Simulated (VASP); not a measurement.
# Ta2N (P-3m1) in VASP: further runs, part 2 of 2

VASP 6.6.1. The steps go on from the part before.

**3. Single point, LDA (11.92 Å³/atom)**

Contents of INCAR:

```
SYSTEM = Ta2N
  ALGO = Normal
  EDIFF = 1E-6
  ENCUT = 520
  ISIF = 2
  ISMEAR = 0
  LASPH = .True.
  LCHARG = .False.
  LREAL = .False.
  LWAVE = .False.
  NBANDS = 20
  NELM = 100
  PREC = Accurate
  SIGMA = 0.15
```

Contents of KPOINTS:

```
k-points
0
Gamma
  18 18 10
  0 0 0
```

Contents of POSCAR:

```
Ta2N
1.0
    2.9515240731      0.0000000000      0.0000000000
   -1.4757620366      2.5560948271      0.0000000000
    0.0000000000      0.0000000000      4.7395573565
Ta N
2 1
Direct
    0.6666666667      0.3333333333      0.7466885012
    0.3333333333      0.6666666667      0.2533114988
    0.0000000000      0.0000000000      0.0000000000
```

Potentials or basis: VASP PAW LDA potentials, release 64 (Ta_pv, N).

Command:

```console
$ cat potpaw_LDA.64/Ta_pv/POTCAR potpaw_LDA.64/N/POTCAR > POTCAR
$ mpirun -np 1 vasp_std > vasp.out
```

OUTCAR:

```text
SYSTEM = Ta2N
   EDIFF = 1E-6
   ENCUT = 520
   ISIF = 2
   ISMEAR = 0
   LASPH = .True.
   LREAL = .False.
   NELM = 100
   PREC = Accurate

 ion  position               nearest neighbor table
   1  0.667  0.333  0.747-   3 2.08   3 2.08   3 2.08   2 2.89   2 2.89   2 2.89   2 2.94   2 2.94
                             2 2.94
   2  0.333  0.667  0.253-   3 2.08   3 2.08   3 2.08   1 2.89   1 2.89   1 2.89   1 2.94   1 2.94
                             1 2.94
   3  0.000  0.000  0.000-   1 2.08   2 2.08   2 2.08   1 2.08   1 2.08   2 2.08

  LATTYP: Found a hexagonal cell.
 ALAT       =     2.9515240731
 C/A-ratio  =     1.6058000000

  Lattice vectors:

 A1 = (   2.9515240731,   0.0000000000,   0.0000000000)
 A2 = (  -1.4757620366,   2.5560948271,   0.0000000000)
 A3 = (   0.0000000000,   0.0000000000,   4.7395573565)

Analysis of symmetry for initial positions (statically):
=====================================================================
 Subroutine PRICEL returns:
 Original cell was already a primitive cell.

 Routine SETGRP: Setting up the symmetry group for a
[... 167 lines left out ...]
  free energy    TOTEN  =       -37.32234829 eV

  energy without entropy =      -37.31002055  energy(sigma->0) =      -37.31618442

 E-fermi :   8.6102     XC(G=0): -13.7538

 val. band max:        8.6025882707   @ k =   0.2778   0.0556   0.5000
 cond. band min:       8.6156608473   @ k =   0.0556   0.0556   0.1000
 fundamental gap:      0.0130725766
 Fermi energy:         8.6101870983

 k-point     1 :       0.0000    0.0000    0.0000
  band No.  band energies     occupation
      1     -26.9576      2.00000
      2     -25.7142      2.00000
      3     -25.7142      2.00000
      4     -25.5490      2.00000
      5     -25.5490      2.00000
      6     -25.4719      2.00000
[... 541 lines left out ...]
     19      14.2171      0.00000
     20      14.4687      0.00000

 [... further k-points ...]

------------------------ aborting loop because EDIFF is reached ----------------------------------------

  FORCE on cell =-STRESS in cart. coord.  units (eV):
  Direction    XX          YY          ZZ          XY          YZ          ZX
  --------------------------------------------------------------------------------------
  -------------------------------------------------------------------------------------
  Total        8.0967022      8.0967022      6.5146122     -0.0000000      0.0000000      0.0000000
  in kB      362.7919780    362.7919779    291.9026777     -0.0000000      0.0000000      0.0000000
  external PRESSURE =     339.1622112 kB  Pullay stress =       0.0000000 kB

 VOLUME and BASIS-vectors are now :
 -----------------------------------------------------------------------------
  energy-cutoff  :      520.00
  volume of cell :       35.76
      direct lattice vectors                 reciprocal lattice vectors
     2.951524073  0.000000000  0.000000000     0.338808011  0.195610896  0.000000000
    -1.475762037  2.556094827  0.000000000     0.000000000  0.391221792  0.000000000
     0.000000000  0.000000000  4.739557356     0.000000000  0.000000000  0.210990167

 POSITION                                       TOTAL-FORCE (eV/Angst)
 -----------------------------------------------------------------------------------
      1.47576      0.85203      3.53897         0.000000     -0.000000     -1.032994
     -0.00000      1.70406      1.20058        -0.000000      0.000000      1.032994
      0.00000      0.00000      0.00000         0.000000      0.000000      0.000000
 -----------------------------------------------------------------------------------
    total drift:                                0.000000     -0.000000      0.000000

  FREE ENERGIE OF THE ION-ELECTRON SYSTEM (eV)
  ---------------------------------------------------
  free  energy   TOTEN  =       -37.3223482876 eV

  energy  without entropy=      -37.3100205505  energy(sigma->0) =      -37.31618442
```

OSZICAR:

```text
N       E                     dE             d eps       ncg     rms          rms(c)
DAV:   1     0.212870982568E+03    0.21287E+03   -0.15142E+04 13208   0.142E+03
DAV:   2    -0.314872757863E+02   -0.24436E+03   -0.23788E+03 14960   0.402E+02
DAV:   3    -0.404897284206E+02   -0.90025E+01   -0.88389E+01 16504   0.703E+01
DAV:   4    -0.405864378373E+02   -0.96709E-01   -0.96234E-01 16040   0.683E+00
DAV:   5    -0.405873570509E+02   -0.91921E-03   -0.91879E-03 16172   0.563E-01    0.340E+01
DAV:   6    -0.376809502168E+02    0.29064E+01   -0.14930E+01 14992   0.254E+01    0.164E+01
DAV:   7    -0.373886603747E+02    0.29229E+00   -0.17028E+00 14556   0.836E+00    0.816E+00
DAV:   8    -0.373262236051E+02    0.62437E-01   -0.19724E-01 15900   0.358E+00    0.374E-01
DAV:   9    -0.373228892197E+02    0.33344E-02   -0.23313E-02 15268   0.105E+00    0.213E-01
DAV:  10    -0.373224401564E+02    0.44906E-03   -0.34383E-03 15788   0.474E-01    0.673E-02
DAV:  11    -0.373223565857E+02    0.83571E-04   -0.71182E-04 15032   0.159E-01    0.258E-02
DAV:  12    -0.373223479308E+02    0.86548E-05   -0.47323E-05 14976   0.498E-02    0.656E-03
DAV:  13    -0.373223482876E+02   -0.35678E-06   -0.69984E-06 15600   0.153E-02
   1 F= -.37322348E+02 E0= -.37316184E+02  d E =-.123277E-01
```

It took 2 min on 1 thread of Intel Xeon Platinum 8259CL at 2.50GHz (Skylake/Cascade Lake), shared host; peak memory 0.31 GiB.

Results:

- Free energy: -37.3223 eV
- Pressure: 33.9 GPa
- Largest force: 1.033 eV/Å
- Band gap on the k mesh: zero (an odd number of electrons rules out a gap without spin polarisation)

Forces in eV/Å, atoms in the order of the input:
```
Ta   0.000  0.000 -1.033
Ta   0.000  0.000  1.033
N    0.000  0.000  0.000
```

Stress tensor (GPa, compression positive):
```
36.28  0.00  0.00
 0.00 36.28  0.00
 0.00  0.00 29.19
```

Caveat: the stress differs along the axes, from 29 to 36 GPa; spin-orbit coupling is left out, which moves the levels of the heavy elements; forces of over 1 eV/Å act on the atoms, so gaps and moduli don't describe the material at rest.

**4. Single point, LDA (11.92 Å³/atom)**

Contents of INCAR:

```
PREC = Accurate
ENCUT = 520
EDIFF = 1E-7
ISMEAR = 0
SIGMA = 0.15
LREAL = False
LASPH = True
NELM = 80
ALGO = Normal
ISIF = 2
LWAVE = False
LCHARG = True
GGA = CA
LELF = True
LVHAR = True
NBANDS = 20
```

Contents of KPOINTS:

```
regular mesh
0
Gamma
  18 18 10
```

Contents of POSCAR:

```
Ta2N
1.0
    3.0585907486      0.0000000000      0.0000000000
   -1.5292953743      2.6488172880      0.0000000000
    0.0000000000      0.0000000000      4.4135464502
Ta N
2 1
Direct
    0.6666666667      0.3333333333      0.7466885012
    0.3333333333      0.6666666667      0.2533114988
    0.0000000000      0.0000000000      0.0000000000
```

Command:

```console
$ cat potpaw_LDA.64/Ta_pv/POTCAR potpaw_LDA.64/N/POTCAR > POTCAR
$ mpirun -np 1 vasp_std > vasp.out
```

Run time: 3.1 min. Hardware: 1 thread of Intel Xeon Platinum 8259CL at 2.50GHz (Skylake/Cascade Lake), shared host; peak memory 0.31 GiB.

It converged, with:

```
Free energy            : -37.1957 eV
Pressure               : 34.4 GPa
Largest force          : 0.019 eV/Å
Band gap on the k mesh : zero (an odd number of electrons rules out a gap without spin polarisation)
```

Forces in eV/Å, atoms in the order of the input:
```
Ta   0.000  0.000 -0.019
Ta   0.000  0.000  0.019
N    0.000  0.000  0.000
```

Stress tensor (GPa, compression positive):
```
26.30  0.00  0.00
 0.00 26.30  0.00
 0.00  0.00 50.63
```

Levels at points of the mesh, in eV from the Fermi level:
| k point | band 9 | band 10 | band 11 | band 12 | band 13 | band 14 | band 15 | band 16 | band 17 | band 18 |
| --- | --- | --- | --- | --- | --- | --- | --- | --- | --- | --- |
| (0.00, 0.00, 0.00) | -7.02 | -7.02 | -4.34 | -0.28 | -0.28 | -0.19 | -0.19 | 0.15 | 0.47 | 1.46 |
| (0.50, 0.00, 0.00) | -7.14 | -6.55 | -5.17 | -2.75 | -1.22 | 1.62 | 3.23 | 4.24 | 4.56 | 4.67 |
| (0.00, 0.00, 0.50) | -7.31 | -7.31 | -2.43 | -2.01 | -1.72 | -1.72 | 2.52 | 2.71 | 2.96 | 2.96 |
| (0.50, 0.00, 0.50) | -6.89 | -6.69 | -3.33 | -2.04 | -1.89 | 0.32 | 0.66 | 3.21 | 3.59 | 4.37 |

Caveat: the stress differs along the axes, from 26 to 51 GPa; spin-orbit coupling is left out, which moves the levels of the heavy elements.

**5. Overview**

| cell | gap on the mesh (eV) | pressure (GPa) | largest force (eV/Å) |
| --- | --- | --- | --- |
| a = 3.005, b = 3.005, c = 4.574 Å, angles 90.0, 90.0, 120.0°, 3 atoms | none | 33.9 | 0.51 |
| a = 2.952, b = 2.952, c = 4.740 Å, angles 90.0, 90.0, 120.0°, 3 atoms | none | 33.9 | 1.03 |
| a = 3.059, b = 3.059, c = 4.414 Å, angles 90.0, 90.0, 120.0°, 3 atoms | none | 34.4 | 0.02 |

Alike in all rows: task single point; level LDA; potentials or basis VASP PAW LDA potentials, release 64 (Ta_pv, N); no spin polarisation; k mesh 18 × 18 × 10; cutoff (eV) 520; smearing gaussian 0.15 eV.

Caveats: spin-orbit coupling is left out, which moves the levels of the heavy elements; the stress differs along the axes, from 31 to 39 GPa (at least some runs); the stress differs along the axes, from 29 to 36 GPa (at least some runs); forces of over 1 eV/Å act on the atoms, so gaps and moduli don't describe the material at rest (at least some runs); the stress differs along the axes, from 26 to 51 GPa (at least some runs).

Total energies depend on the potentials used, so only differences within one code and one set of settings carry meaning.

The gap in the log of VASP goes by the Fermi energy; the results here count the filled bands.